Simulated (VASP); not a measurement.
# Ge in VASP: single point with PBEsol

Aim: the single point of Ge with PBEsol.

Program: VASP 6.6.1. These are calculated values, not measurements. Logs are shortened: lines on timing, memory, paths and dates and some standing lists are left out, and cuts for length are marked.

## 1. The cell of the first run

The cell holds a slab with vacuum, 2 atoms: a = 3.768 Å, b = 3.768 Å, c = 28.000 Å, α = 90.00°, β = 90.00°, γ = 120.00°.

## 2. Single point, PBEsol

Input file INCAR:

```
  PREC = Accurate
  ENCUT = 410
  EDIFF = 1E-6
  ISMEAR = 0
  SIGMA = 0.1
  LREAL = F
  LASPH = T
  NELM = 120
  ALGO = Normal
  ISIF = 2
  LWAVE = F
  LCHARG = F
  LDIPOL = T
  IDIPOL = 3
  DIPOL = 0.5 0.5 0.500
  GGA = PS
  NBANDS = 21
  GGA_COMPAT = F
  NELMDL = -8
```

Input file KPOINTS:

```
Automatic mesh
0
Gamma
  12 12 1
```

Input file POSCAR:

```
Ge
1.0
    3.7680000000      0.0000000000      0.0000000000
   -1.8840000000      3.2631837215      0.0000000000
    0.0000000000      0.0000000000     28.0000000000
Ge
2
Direct
    0.3333333333      0.6666666667      0.5101964286
    0.6666666667      0.3333333333      0.4898035714
```

Potentials or basis: VASP PAW PBE potentials, release 64 (Ge_d).

The run is started by

```bash
$ cat potpaw_PBE.64/Ge_d/POTCAR > POTCAR
$ mpirun -np 1 vasp_std > vasp.out
```

OUTCAR:

```text
PREC = Accurate
   ENCUT = 410
   EDIFF = 1E-6
   ISMEAR = 0
   LREAL = F
   LASPH = T
   NELM = 120
   ISIF = 2
   GGA = PS
   NELMDL = -8

 ion  position               nearest neighbor table
   1  0.333  0.667  0.510-   2 2.25   2 2.25   2 2.25
   2  0.667  0.333  0.490-   1 2.25   1 2.25   1 2.25

  LATTYP: Found a hexagonal cell.
 ALAT       =     3.7680000000
 C/A-ratio  =     7.4309978769

  Lattice vectors:

 A1 = (   3.7680000000,   0.0000000000,   0.0000000000)
 A2 = (  -1.8840000000,   3.2631837215,   0.0000000000)
 A3 = (   0.0000000000,   0.0000000000,  28.0000000000)

Analysis of symmetry for initial positions (statically):
=====================================================================
 Subroutine PRICEL returns:
 Original cell was already a primitive cell.

 Routine SETGRP: Setting up the symmetry group for a
 hexagonal supercell.

 Subroutine GETGRP returns: Found 12 space group operations
 (whereof 12 operations were pure point group operations)
 out of a pool of 24 trial point group operations.

The static configuration has the point symmetry D_3d.

Analysis of symmetry for dynamics (positions and initial velocities):
=====================================================================
 Subroutine PRICEL returns:
 Original cell was already a primitive cell.

 Routine SETGRP: Setting up the symmetry group for a
 hexagonal supercell.

 Subroutine GETGRP returns: Found 12 space group operations
 (whereof 12 operations were pure point group operations)
 out of a pool of 24 trial point group operations.

The dynamic configuration has the point symmetry D_3d.

 Subroutine INISYM returns: Found 12 space group operations
 (whereof 12 operations are pure point group operations),
 and found     1 'primitive' translations

----------------------------------------------------------------------------------------

                                     Primitive cell

  volume of cell :     344.2789

  direct lattice vectors                    reciprocal lattice vectors
     3.768000000  0.000000000  0.000000000     0.265392781  0.153224594  0.000000000
    -1.884000000  3.263183721  0.000000000     0.000000000  0.306449187  0.000000000
     0.000000000  0.000000000 28.000000000     0.000000000  0.000000000  0.035714286

  length of vectors
     3.768000000  3.768000000 28.000000000     0.306449187  0.306449187  0.035714286

  position of ions in fractional coordinates (direct lattice)
     0.333333333  0.666666667  0.510196429
     0.666666667  0.333333333  0.489803571

  ion indices of the primitive-cell ions
   primitive index   ion index
                 1           1
                 2           2

----------------------------------------------------------------------------------------

 KPOINTS: Automatic mesh

Automatic generation of k-mesh.
 Grid dimensions read from file:
 generate k-points for:   12   12    1

 Generating k-lattice:

  Cartesian coordinates                     Fractional coordinates (reciprocal lattice)
     0.022116065  0.012768716  0.000000000     0.083333333  0.000000000  0.000000000
     0.000000000  0.025537432  0.000000000     0.000000000  0.083333333  0.000000000
     0.000000000  0.000000000  0.035714286     0.000000000  0.000000000  1.000000000

  Length of vectors
     0.025537432  0.025537432  0.035714286

  Shift w.r.t. Gamma in fractional coordinates (k-lattice)
     0.000000000  0.000000000  0.000000000

 Subroutine IBZKPT returns following result:
 ===========================================

 Found     19 irreducible k-points:

 Following reciprocal coordinates:
            Coordinates               Weight
  0.000000  0.000000  0.000000      1.000000
  0.083333  0.000000  0.000000      6.000000
  0.166667  0.000000  0.000000      6.000000
  0.250000  0.000000  0.000000      6.000000
  0.333333  0.000000  0.000000      6.000000
  0.416667  0.000000  0.000000      6.000000
[... 11 lines left out ...]
  0.333333  0.250000  0.000000     12.000000
  0.333333  0.333333  0.000000      2.000000
   k-points           NKPTS =     19   k-points in BZ     NKDIM =     19   number of bands    NBANDS=     21
   number of dos      NEDOS =    301   number of ions     NIONS =      2
   total plane-waves  NPLWV = 150528
   dimension x,y,z NGX =    28 NGY =   28 NGZ =  192
   dimension x,y,z NGXF=    56 NGYF=   56 NGZF=  384
   ions per type =               2
   NGX,Y,Z   is equivalent  to a cutoff of  12.35, 12.35, 11.40 a.u.
   NGXF,Y,Z  is equivalent  to a cutoff of  24.71, 24.71, 22.80 a.u.
 SYSTEM =  unknown system
   PREC   = accura    normal or accurate (medium, high low for compatibility)
   ISTART =      0    job   : 0-new  1-cont  2-samecut
   ICHARG =      2    charge: 1-file 2-atom 10-const
   ISPIN  =      1    spin polarized calculation?
   LNONCOLLINEAR =      F non collinear calculations
   LSORBIT =      F    spin-orbit coupling
   LASPH  =      T    aspherical Exc in radial PAW
   ENCUT  =  410.0 eV  30.13 Ry    5.49 a.u.   6.22  6.22 46.23*2*pi/ulx,y,z
   NELM   =    120;   NELMIN=  2; NELMDL= -8     # of ELM steps
   EDIFF  = 0.1E-05   stopping-criterion for ELM
   LREAL  =      F    real-space projection
   EDIFFG = 0.1E-04   stopping-criterion for IOM
   NSW    =      0    number of steps for IOM
   IBRION =     -1    ionic relax: 0-MD 1-quasi-New 2-CG
   NFREE  =      0    steps in history (QN), initial steepest desc. (CG)
   ISIF   =      2    stress and relaxation
   ISYM   =      2    0-nonsym 1-usesym 2-fastsym
   POTIM  = 0.5000    time-step for ionic-motion
   TEBEG  =    0.0;   TEEND  =   0.0 temperature during run
   PSTRESS=    0.0 pullay stress
   NELECT =      28.0000    total number of electrons
   NUPDOWN=      -1.0000    fix difference up-down
   EMIN   =  10.00;   EMAX   =-10.00  energy-range for DOS
   EFERMI =   0.00;   METHOD = LEGACY
   ISMEAR =     0;   SIGMA  =   0.10  broadening in eV -4-tet -1-fermi 0-gaus
   EFERMI_NEDOS =   21; number of points for ismear=-14 and -15
   IALGO  =     38    algorithm
   IMIX   =      4    mixing-type and parameters
     AMIX     =   0.40;   BMIX     =  1.00
     AMIX_MAG =   1.60;   BMIX_MAG =  1.00
  volume/ion in A,a.u.               =     172.14      1161.65
  Fermi-wavevector in a.u.,A,eV,Ry     =   0.709290  1.340364  6.844992  0.503093
  Thomas-Fermi vector in A             =   1.795833
   LORBIT       =      0    0 simple, 1 ext, 2 COOP (PROOUT), +10 PAW based schemes
   GGA     = PS    functional components
   LHFCALC =     F    Hartree Fock is set to
   AEXX    =    0.0000 exact exchange contribution
   IVDW    =     0    specifies the selected vdW correction
   LEPSILON=     F    determine dielectric tensor
   LRPA    =     F    only Hartree local field effects (RPA)
 non-spin polarized calculation
 Gauss-broadening in eV      SIGMA  =   0.10
  energy-cutoff  :      410.00
  volume of cell :      344.28
 maximum number of plane-waves:      6537
 NGX is ok and might be reduce to    28

 dipolmoment           0.000000      0.000000     -0.000000 electrons x Angstroem

 number of electron      27.9999994 magnetization

 dipolmoment           0.000000      0.000000      0.000000 electrons x Angstroem

 Free energy of the ion-electron system (eV)
  ---------------------------------------------------
  ext. energy  EPLUGINS =         0.00000000
  ---------------------------------------------------
  free energy    TOTEN  =        -8.44634897 eV

  energy without entropy =       -8.44478177  energy(sigma->0) =       -8.44556537

 E-fermi :  -3.2556     XC(G=0):  -1.7322

 val. band max:       -3.2555632156   @ k =   0.3333   0.3333   0.0000
 cond. band min:      -3.2555631952   @ k =   0.3333   0.3333   0.0000
 fundamental gap:      0.0000000203
 Fermi energy:        -3.2555632051

 k-point     1 :       0.0000    0.0000    0.0000
  band No.  band energies     occupation
      1     -27.9015      2.00000
      2     -27.9015      2.00000
      3     -27.8181      2.00000
      4     -27.8181      2.00000
      5     -27.7995      2.00000
      6     -27.6294      2.00000
[... 13 lines left out ...]
     20       1.1642      0.00000
     21       1.6261      0.00000

 k-point     2 :       0.0833    0.0000    0.0000
  band No.  band energies     occupation
      1     -27.9104      2.00000
      2     -27.9101      2.00000
      3     -27.8200      2.00000
      4     -27.8080      2.00000
      5     -27.7910      2.00000
      6     -27.6254      2.00000
[... 13 lines left out ...]
     20       1.4154      0.00000
     21       1.7234      0.00000

 k-point     3 :       0.1667    0.0000    0.0000
  band No.  band energies     occupation
      1     -27.9276      2.00000
      2     -27.9262      2.00000
      3     -27.8305      2.00000
      4     -27.7883      2.00000
      5     -27.7709      2.00000
      6     -27.6161      2.00000
[... 13 lines left out ...]
     20       2.0086      0.00000
     21       2.0427      0.00000

 k-point     4 :       0.2500    0.0000    0.0000
  band No.  band energies     occupation
      1     -27.9437      2.00000
      2     -27.9390      2.00000
      3     -27.8467      2.00000
      4     -27.7706      2.00000
      5     -27.7538      2.00000
      6     -27.6090      2.00000
[... 13 lines left out ...]
     20       2.4977      0.00000
     21       2.7024      0.00000

 k-point     5 :       0.3333    0.0000    0.0000
  band No.  band energies     occupation
      1     -27.9554      2.00000
      2     -27.9450      2.00000
      3     -27.8651      2.00000
      4     -27.7600      2.00000
      5     -27.7466      2.00000
      6     -27.6063      2.00000
[... 13 lines left out ...]
     20       3.1666      0.00000
     21       3.3249      0.00000
[... 262 lines left out ...]
     20       4.7161      0.00000
     21       4.9029      0.00000

 k-point    17 :       0.2500    0.2500    0.0000
  band No.  band energies     occupation
      1     -28.0049      2.00000
      2     -27.9139      2.00000
      3     -27.8808      2.00000
      4     -27.7556      2.00000
      5     -27.6731      2.00000
      6     -27.6550      2.00000
[... 13 lines left out ...]
     20       3.6689      0.00000
     21       3.8308      0.00000

 k-point    18 :       0.3333    0.2500    0.0000
  band No.  band energies     occupation
      1     -28.0159      2.00000
      2     -27.9044      2.00000
      3     -27.8892      2.00000
      4     -27.7486      2.00000
      5     -27.6772      2.00000
      6     -27.6414      2.00000
[... 13 lines left out ...]
     20       4.6201      0.00000
     21       4.7794      0.00000

 k-point    19 :       0.3333    0.3333    0.0000
  band No.  band energies     occupation
      1     -28.0222      2.00000
      2     -27.8955      2.00000
      3     -27.8955      2.00000
      4     -27.7454      2.00000
      5     -27.6547      2.00000
      6     -27.6547      2.00000
[... 13 lines left out ...]
     20       4.4562      0.00000
     21       4.4562      0.00000

------------------------ aborting loop because EDIFF is reached ----------------------------------------

 vacuum level on the upper side and lower side of the slab       (xc-potential included)        -0.004        -0.004

  FORCE on cell =-STRESS in cart. coord.  units (eV):
  Direction    XX          YY          ZZ          XY          YZ          ZX
  --------------------------------------------------------------------------------------
  -------------------------------------------------------------------------------------
  Total        4.9828441      4.9828441      0.3277517      0.0000000      0.0000000      0.0000000
  in kB       23.1887551     23.1887551      1.5252642      0.0000000      0.0000000      0.0000000
  external PRESSURE =      15.9675915 kB  Pullay stress =       0.0000000 kB

 VOLUME and BASIS-vectors are now :
 -----------------------------------------------------------------------------
  energy-cutoff  :      410.00
  volume of cell :      344.28
      direct lattice vectors                 reciprocal lattice vectors
     3.768000000  0.000000000  0.000000000     0.265392781  0.153224594  0.000000000
    -1.884000000  3.263183721  0.000000000     0.000000000  0.306449187  0.000000000
     0.000000000  0.000000000 28.000000000     0.000000000  0.000000000  0.035714286

 POSITION                                       TOTAL-FORCE (eV/Angst)
 -----------------------------------------------------------------------------------
     -0.00000      2.17546     14.28550        -0.000000      0.000000      0.763975
      1.88400      1.08773     13.71450         0.000000      0.000000     -0.763975
 -----------------------------------------------------------------------------------
    total drift:                                0.000000      0.000000      0.000000

  FREE ENERGIE OF THE ION-ELECTRON SYSTEM (eV)
  ---------------------------------------------------
  free  energy   TOTEN  =        -8.4463489674 eV

  energy  without entropy=       -8.4447817742  energy(sigma->0) =       -8.44556537

 vacuum level on the upper side and lower side of the slab         1.174         1.174
```

It took 2.2 min on 1 thread of Intel Xeon 8481C, shared host; peak memory 0.4 GiB.

What came out:

```
Free energy            : -8.4463 eV
Largest force          : 0.764 eV/Å
Band gap on the k mesh : zero (filled and empty bands touch)
```

Forces in eV/Å, atoms in the order of the input:
```
Ge   0.000  0.000  0.764
Ge   0.000  0.000 -0.764
```

Caveat: the PAW data sets were made with another functional, which shifts forces and pressure a little.
